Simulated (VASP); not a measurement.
Write the native input for VASP 6.6.1 that does the following.

```yaml
Task: single point
Functional: LDA
Potentials_or_basis: VASP PAW LDA potentials, release 64 (H)
Cutoff: 520 eV
k_mesh: 1 × 1 × 1
Occupations: fermi-dirac, width 0.01 eV
Spin: no spin polarisation
Dipole_correction: no
Further_INCAR_settings: ALGO = Normal; EDIFF = 1e-06; NBANDS = 8
```

The structure of H2 lies in POSCAR:

```
H
1.0
   12.0000000000      0.0000000000      0.0000000000
    0.0000000000     12.3000000000      0.0000000000
    0.0000000000      0.0000000000     12.6000000000
H
2
Direct
    0.5000000000      0.5000000000      0.4696315780
    0.5000000000      0.5000000000      0.5303684220
```

These files were run (other wordings do the same):

INCAR

```
PREC = Accurate
ENCUT = 520
EDIFF = 1E-6
ISMEAR = -1
SIGMA = 0.01
LREAL = False
LASPH = True
NELM = 80
ALGO = Normal
ISIF = 2
LWAVE = False
LCHARG = False
GGA = CA
NBANDS = 8
```

KPOINTS

```
regular mesh
0
Gamma
  1 1 1
```

Potentials or basis: VASP PAW LDA potentials, release 64 (H).

The run is started by

```console
$ cat potpaw_LDA.64/H/POTCAR > POTCAR
$ mpirun -np 1 vasp_gam > vasp.out
```

Results of the run:

```json
{"Largest force": "0.015 eV/Å", "Gap between the frontier levels": "10.04 eV"}
```

It took 68 s on 1 thread of Intel(R) Xeon(R) Platinum 8259CL CPU @ 2.50GHz (Skylake/Cascade Lake) (shared host), peak memory 0.8 GiB.
